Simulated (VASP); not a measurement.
Here is a VASP 6.6.1 calculation.

INCAR

```
SYSTEM = PtSe2
PREC = Accurate
ENCUT = 400
EDIFF = 1E-6
ISMEAR = 0
SIGMA = 0.05
LREAL = .FALSE.
LASPH = .TRUE.
NELM = 120
ALGO = Normal
ISIF = 2
LWAVE = .FALSE.
LCHARG = .TRUE.
LDIPOL = .TRUE.
IDIPOL = 3
DIPOL = 0.5 0.5 0.255
GGA = PE
IVDW = 12
LELF = .TRUE.
LVHAR = .TRUE.
LVACPOTAV = .TRUE.
NBANDS = 18
GGA_COMPAT = .FALSE.
NELMDL = -8
```

Contents of KPOINTS:

```
regular mesh
0
G
  9 9 1
  0 0 0
```

Contents of POSCAR:

```
PtSe2
1.0
    3.7061791855      0.0000000000      0.0000000000
   -1.8530895928      3.2096453256      0.0000000000
    0.0000000000      0.0000000000     22.8002038144
Pt Se
1 2
Direct
    0.0000000000      0.0000000000      0.2554824071
    0.3333333333      0.6666666667      0.3135981575
    0.6666666667      0.3333333333      0.1973666567
```

Potentials or basis: VASP PAW PBE potentials, release 64 (Pt, Se).

Run with:

```console
$ cat potpaw_PBE.64/Pt/POTCAR potpaw_PBE.64/Se/POTCAR > POTCAR
$ mpirun -np 1 vasp_std > vasp.out
```

Question: Predict the band gap on the k mesh.

Answer: 1.35 eV (least direct gap 1.58 eV).

Question: Predict the dispersion energy per atom.

Answer: -0.299 eV.

Caveat: spin-orbit coupling is left out, which moves the levels of the heavy elements.

The PBE+D3(BJ) single point behind this (3 atoms in its input) took 1.7 min on one MPI rank of Intel Xeon 8481C. The host was shared with other jobs, which can slow a run.
